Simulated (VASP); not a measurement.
# La (Fd-3m) in VASP: single point with PBEsol

Aim: the single point of La with PBEsol.

Everything below comes from runs of VASP 6.6.1. Logs are shortened: lines on timing, memory, paths and dates and some standing lists are left out, and cuts for length are marked.

## Step 1: The cell of the first run

The structure is cubic, space group Fd-3m (No. 227). Conventional cell: a = 6.432 Å, b = 6.432 Å, c = 6.432 Å, α = 90.00°, β = 90.00°, γ = 90.00°. La (site symmetry -43m) has 4 La at 2.79 Å within 3.7 Å.

This isn't the form of La at room conditions, which is double hcp.

## Step 2: Single point, PBEsol

INCAR reads:

```
SYSTEM = La
ALGO = Normal
EDIFF = 1E-7
ENCUT = 520
GGA = PS
ISIF = 2
ISMEAR = -1
LASPH = .TRUE.
LCHARG = .FALSE.
LREAL = .FALSE.
LWAVE = .FALSE.
NBANDS = 18
NELM = 100
PREC = Accurate
SIGMA = 0.08
```

KPOINTS reads:

```
k-points
0
G
  10 10 10
  0 0 0
```

POSCAR reads:

```
La
1.0
    0.0000000000      3.2159672953      3.2159672953
    3.2159672953      0.0000000000      3.2159672953
    3.2159672953      3.2159672953      0.0000000000
La
2
Direct
   -0.1250000000     -0.1250000000     -0.1250000000
    0.1250000000      0.1250000000      0.1250000000
```

Potentials or basis: VASP PAW PBE potentials, release 64 (La).

Command:

```sh
> cat potpaw_PBE.64/La/POTCAR > POTCAR
> mpirun -np 1 vasp_std > vasp.out
```

OUTCAR:

```text
SYSTEM = La
   EDIFF = 1E-7
   ENCUT = 520
   GGA = PS
   ISIF = 2
   ISMEAR = -1
   LASPH = .TRUE.
   LREAL = .FALSE.
   NELM = 100
   PREC = Accurate

 ion  position               nearest neighbor table
   1  0.875  0.875  0.875-   2 2.79   2 2.79   2 2.79   2 2.79
   2  0.125  0.125  0.125-   1 2.79   1 2.79   1 2.79   1 2.79

  LATTYP: Found a face centered cubic cell.
 ALAT       =     6.4319345906

  Lattice vectors:

 A1 = (   0.0000000000,   3.2159672953,   3.2159672953)
 A2 = (   3.2159672953,   0.0000000000,   3.2159672953)
 A3 = (   3.2159672953,   3.2159672953,   0.0000000000)

Analysis of symmetry for initial positions (statically):
=====================================================================
 Subroutine PRICEL returns:
 Original cell was already a primitive cell.

 Routine SETGRP: Setting up the symmetry group for a
 face centered cubic supercell.

 Subroutine GETGRP returns: Found 48 space group operations
 (whereof 12 operations were pure point group operations)
 out of a pool of 48 trial point group operations.

The static configuration has the point symmetry D_3d.
 The point group associated with its full space group is O_h .

Analysis of symmetry for dynamics (positions and initial velocities):
=====================================================================
 Subroutine PRICEL returns:
 Original cell was already a primitive cell.

 Routine SETGRP: Setting up the symmetry group for a
 face centered cubic supercell.

 Subroutine GETGRP returns: Found 48 space group operations
 (whereof 12 operations were pure point group operations)
 out of a pool of 48 trial point group operations.

The dynamic configuration has the point symmetry D_3d.
 The point group associated with its full space group is O_h .

 Subroutine INISYM returns: Found 48 space group operations
 (whereof 12 operations are pure point group operations),
 and found     1 'primitive' translations

----------------------------------------------------------------------------------------

                                     Primitive cell

  volume of cell :      66.5219

  direct lattice vectors                    reciprocal lattice vectors
     0.000000000  3.215967295  3.215967295    -0.155474218  0.155474218  0.155474218
     3.215967295  0.000000000  3.215967295     0.155474218 -0.155474218  0.155474218
     3.215967295  3.215967295  0.000000000     0.155474218  0.155474218 -0.155474218

  length of vectors
     4.548064565  4.548064565  4.548064565     0.269289245  0.269289245  0.269289245

  position of ions in fractional coordinates (direct lattice)
     0.875000000  0.875000000  0.875000000
     0.125000000  0.125000000  0.125000000

  ion indices of the primitive-cell ions
   primitive index   ion index
                 1           1
                 2           2

----------------------------------------------------------------------------------------

 KPOINTS: k-points

Automatic generation of k-mesh.
 Grid dimensions read from file:
 generate k-points for:   10   10   10

 Generating k-lattice:

  Cartesian coordinates                     Fractional coordinates (reciprocal lattice)
    -0.015547422  0.015547422  0.015547422     0.100000000  0.000000000  0.000000000
     0.015547422 -0.015547422  0.015547422     0.000000000  0.100000000  0.000000000
     0.015547422  0.015547422 -0.015547422     0.000000000  0.000000000  0.100000000

  Length of vectors
     0.026928924  0.026928924  0.026928924

  Shift w.r.t. Gamma in fractional coordinates (k-lattice)
     0.000000000  0.000000000  0.000000000

 Subroutine IBZKPT returns following result:
 ===========================================

 Found     47 irreducible k-points:

 Following reciprocal coordinates:
            Coordinates               Weight
  0.000000  0.000000  0.000000      1.000000
  0.100000  0.000000  0.000000      8.000000
  0.200000  0.000000  0.000000      8.000000
  0.300000  0.000000  0.000000      8.000000
  0.400000  0.000000  0.000000      8.000000
  0.500000  0.000000  0.000000      4.000000
[... 16 lines left out ...]
  0.300000  0.300000  0.000000      6.000000
  0.400000  0.300000  0.000000     24.000000
 [... further k-points ...]
   k-points           NKPTS =     47   k-points in BZ     NKDIM =     47   number of bands    NBANDS=     18
   number of dos      NEDOS =    301   number of ions     NIONS =      2
   total plane-waves  NPLWV =  46656
   dimension x,y,z NGX =    36 NGY =   36 NGZ =   36
   dimension x,y,z NGXF=    72 NGYF=   72 NGZF=   72
   ions per type =               2
   NGX,Y,Z   is equivalent  to a cutoff of  13.16, 13.16, 13.16 a.u.
   NGXF,Y,Z  is equivalent  to a cutoff of  26.32, 26.32, 26.32 a.u.
 SYSTEM =  La
   PREC   = accura    normal or accurate (medium, high low for compatibility)
   ISTART =      0    job   : 0-new  1-cont  2-samecut
   ICHARG =      2    charge: 1-file 2-atom 10-const
   ISPIN  =      1    spin polarized calculation?
   LNONCOLLINEAR =      F non collinear calculations
   LSORBIT =      F    spin-orbit coupling
   LASPH  =      T    aspherical Exc in radial PAW
   ENCUT  =  520.0 eV  38.22 Ry    6.18 a.u.   8.46  8.46  8.46*2*pi/ulx,y,z
   NELM   =    100;   NELMIN=  2; NELMDL= -5     # of ELM steps
   EDIFF  = 0.1E-06   stopping-criterion for ELM
   LREAL  =      F    real-space projection
   EDIFFG = 0.1E-05   stopping-criterion for IOM
   NSW    =      0    number of steps for IOM
   IBRION =     -1    ionic relax: 0-MD 1-quasi-New 2-CG
   NFREE  =      0    steps in history (QN), initial steepest desc. (CG)
   ISIF   =      2    stress and relaxation
   ISYM   =      2    0-nonsym 1-usesym 2-fastsym
   POTIM  = 0.5000    time-step for ionic-motion
   TEBEG  =    0.0;   TEEND  =   0.0 temperature during run
   PSTRESS=    0.0 pullay stress
   NELECT =      22.0000    total number of electrons
   NUPDOWN=      -1.0000    fix difference up-down
   EMIN   =  10.00;   EMAX   =-10.00  energy-range for DOS
   EFERMI =   0.00;   METHOD = LEGACY
   ISMEAR =    -1;   SIGMA  =   0.08  broadening in eV -4-tet -1-fermi 0-gaus
   EFERMI_NEDOS =   21; number of points for ismear=-14 and -15
   IALGO  =     38    algorithm
   IMIX   =      4    mixing-type and parameters
     AMIX     =   0.40;   BMIX     =  1.00
     AMIX_MAG =   1.60;   BMIX_MAG =  1.00
  volume/ion in A,a.u.               =      33.26       224.46
  Fermi-wavevector in a.u.,A,eV,Ry     =   1.132124  2.139405 17.438660  1.281705
  Thomas-Fermi vector in A             =   2.268825
   LORBIT       =      0    0 simple, 1 ext, 2 COOP (PROOUT), +10 PAW based schemes
   GGA     = PS    functional components
   LHFCALC =     F    Hartree Fock is set to
   AEXX    =    0.0000 exact exchange contribution
   IVDW    =     0    specifies the selected vdW correction
   LEPSILON=     F    determine dielectric tensor
   LRPA    =     F    only Hartree local field effects (RPA)
 non-spin polarized calculation
  energy-cutoff  :      520.00
  volume of cell :       66.52
 maximum number of plane-waves:      1816
 NGX is ok and might be reduce to    36

 number of electron      21.9999999 magnetization

 Free energy of the ion-electron system (eV)
  ---------------------------------------------------
  ext. energy  EPLUGINS =         0.00000000
  ---------------------------------------------------
  free energy    TOTEN  =        -8.76000488 eV

  energy without entropy =       -8.72885417  energy(sigma->0) =       -8.74442953

 E-fermi :   8.3509     XC(G=0):  -9.8680

 val. band max:        8.3443717412   @ k =   0.4000   0.3000   0.0000
 cond. band min:       8.3791037728   @ k =   0.4000   0.0000   0.0000
 fundamental gap:      0.0347320316
 Fermi energy:         8.3509275868

 k-point     1 :       0.0000    0.0000    0.0000
  band No.  band energies     occupation
      1     -25.3084      2.00000
      2     -22.9809      2.00000
      3      -9.5034      2.00000
      4      -9.5034      2.00000
      5      -9.5034      2.00000
      6      -6.9240      2.00000
[... 10 lines left out ...]
     17      10.2188      0.00000
     18      10.2539      0.00000

 k-point     2 :       0.1000    0.0000    0.0000
  band No.  band energies     occupation
      1     -25.2727      2.00000
      2     -23.0331      2.00000
      3      -9.5427      2.00000
      4      -9.5427      2.00000
      5      -9.5019      2.00000
      6      -6.8871      2.00000
[... 10 lines left out ...]
     17      10.1794      0.00000
     18      10.2238      0.00000

 k-point     3 :       0.2000    0.0000    0.0000
  band No.  band energies     occupation
      1     -25.1711      2.00000
      2     -23.1776      2.00000
      3      -9.6384      2.00000
      4      -9.6384      2.00000
      5      -9.5048      2.00000
      6      -6.7773      2.00000
[... 10 lines left out ...]
     17      10.0576      0.00000
     18      10.2379      0.00000

 k-point     4 :       0.3000    0.0000    0.0000
  band No.  band energies     occupation
      1     -25.0227      2.00000
      2     -23.3781      2.00000
      3      -9.7455      2.00000
      4      -9.7455      2.00000
      5      -9.5206      2.00000
      6      -6.6161      2.00000
[... 10 lines left out ...]
     17      10.3976      0.00000
     18      10.4465      0.00000

 k-point     5 :       0.4000    0.0000    0.0000
  band No.  band energies     occupation
      1     -24.8715      2.00000
      2     -23.5709      2.00000
      3      -9.8249      2.00000
      4      -9.8249      2.00000
      5      -9.5418      2.00000
      6      -6.4657      2.00000
[... 10 lines left out ...]
     17      10.5450      0.00000
     18      10.7305      0.00000

 k-point     6 :       0.5000    0.0000    0.0000
  band No.  band energies     occupation
      1     -24.8009      2.00000
      2     -23.6573      2.00000
      3      -9.8538      2.00000
      4      -9.8538      2.00000
      5      -9.5515      2.00000
      6      -6.4036      2.00000
[... 10 lines left out ...]
     17      10.7503      0.00000
     18      10.7870      0.00000

 k-point     7 :       0.1000    0.1000    0.0000
  band No.  band energies     occupation
      1     -25.2605      2.00000
      2     -23.0508      2.00000
      3      -9.5927      2.00000
      4      -9.5927      2.00000
      5      -9.4194      2.00000
      6      -6.9875      2.00000
[... 10 lines left out ...]
     17      10.1782      0.00000
     18      10.1814      0.00000

 k-point     8 :       0.2000    0.1000    0.0000
  band No.  band energies     occupation
      1     -25.1797      2.00000
      2     -23.1656      2.00000
      3      -9.6936      2.00000
      4      -9.6933      2.00000
      5      -9.3532      2.00000
      6      -7.0006      2.00000
[... 10 lines left out ...]
     17      10.1516      0.00000
     18      10.1850      0.00000
[... 229 lines left out ...]
     17      10.4732      0.00000
     18      10.6808      0.00000

 k-point    20 :      -0.4000    0.2000    0.0000
  band No.  band energies     occupation
      1     -24.6806      2.00000
      2     -23.7989      2.00000
      3     -10.2180      2.00000
      4      -9.9455      2.00000
      5      -8.9514      2.00000
      6      -7.0597      2.00000
[... 10 lines left out ...]
     17      10.5594      0.00000
     18      10.5730      0.00000

 k-point    21 :      -0.3000    0.2000    0.0000
  band No.  band energies     occupation
      1     -24.8020      2.00000
      2     -23.6556      2.00000
      3     -10.1715      2.00000
      4      -9.8559      2.00000
      5      -9.0523      2.00000
      6      -6.9905      2.00000
[... 10 lines left out ...]
     17      10.1012      0.00000
     18      10.6484      0.00000

 k-point    22 :      -0.2000    0.2000    0.0000
  band No.  band energies     occupation
      1     -24.9627      2.00000
      2     -23.4559      2.00000
      3     -10.0364      2.00000
      4      -9.7469      2.00000
      5      -9.2083      2.00000
      6      -6.9263      2.00000
[... 10 lines left out ...]
     17      10.1064      0.00000
     18      10.2725      0.00000

 k-point    23 :       0.3000    0.3000    0.0000
  band No.  band energies     occupation
      1     -24.8943      2.00000
      2     -23.5423      2.00000
      3     -10.0073      2.00000
      4     -10.0073      2.00000
      5      -8.8495      2.00000
      6      -7.4212      2.00000
[... 10 lines left out ...]
     17      10.1365      0.00000
     18      10.3310      0.00000

 k-point    24 :       0.4000    0.3000    0.0000
  band No.  band energies     occupation
      1     -24.7431      2.00000
      2     -23.7260      2.00000
      3     -10.1164      2.00000
      4     -10.0796      2.00000
      5      -8.6773      2.00000
      6      -7.5238      2.00000
[... 10 lines left out ...]
     17      10.2749      0.00000
     18      10.3578      0.00000

 [... further k-points ...]

------------------------ aborting loop because EDIFF is reached ----------------------------------------

  FORCE on cell =-STRESS in cart. coord.  units (eV):
  Direction    XX          YY          ZZ          XY          YZ          ZX
  --------------------------------------------------------------------------------------
  -------------------------------------------------------------------------------------
  Total        1.6383526      1.6383526      1.6383526     -0.0000000      0.0000000     -0.0000000
  in kB       39.4596367     39.4596367     39.4596367     -0.0000000      0.0000000     -0.0000000
  external PRESSURE =      39.4596367 kB  Pullay stress =       0.0000000 kB

 VOLUME and BASIS-vectors are now :
 -----------------------------------------------------------------------------
  energy-cutoff  :      520.00
  volume of cell :       66.52
      direct lattice vectors                 reciprocal lattice vectors
     0.000000000  3.215967295  3.215967295    -0.155474218  0.155474218  0.155474218
     3.215967295  0.000000000  3.215967295     0.155474218 -0.155474218  0.155474218
     3.215967295  3.215967295  0.000000000     0.155474218  0.155474218 -0.155474218

 POSITION                                       TOTAL-FORCE (eV/Angst)
 -----------------------------------------------------------------------------------
      5.62794      5.62794      5.62794        -0.000000     -0.000000     -0.000000
      0.80399      0.80399      0.80399         0.000000      0.000000      0.000000
 -----------------------------------------------------------------------------------
    total drift:                               -0.000000      0.000000      0.000000

  FREE ENERGIE OF THE ION-ELECTRON SYSTEM (eV)
  ---------------------------------------------------
  free  energy   TOTEN  =        -8.7600048798 eV

  energy  without entropy=       -8.7288541716  energy(sigma->0) =       -8.74442953
```

It took 46 s on 1 thread of Intel Xeon 8481C, shared host; peak memory 0.24 GiB.

What came out:

| Quantity | Value |
| --- | --- |
| Free energy | -8.7600 eV |
| Pressure | 3.9 GPa |
| Band gap on the k mesh | zero (bands 11 and 12 overlap by 0.19 eV) |

Caveat: the cell stands under pressure; the PAW data sets were made with another functional, which shifts forces and pressure a little; spin-orbit coupling is left out, which moves the levels of the heavy elements.

The gap in the log of VASP goes by the Fermi energy; the results here count the filled bands.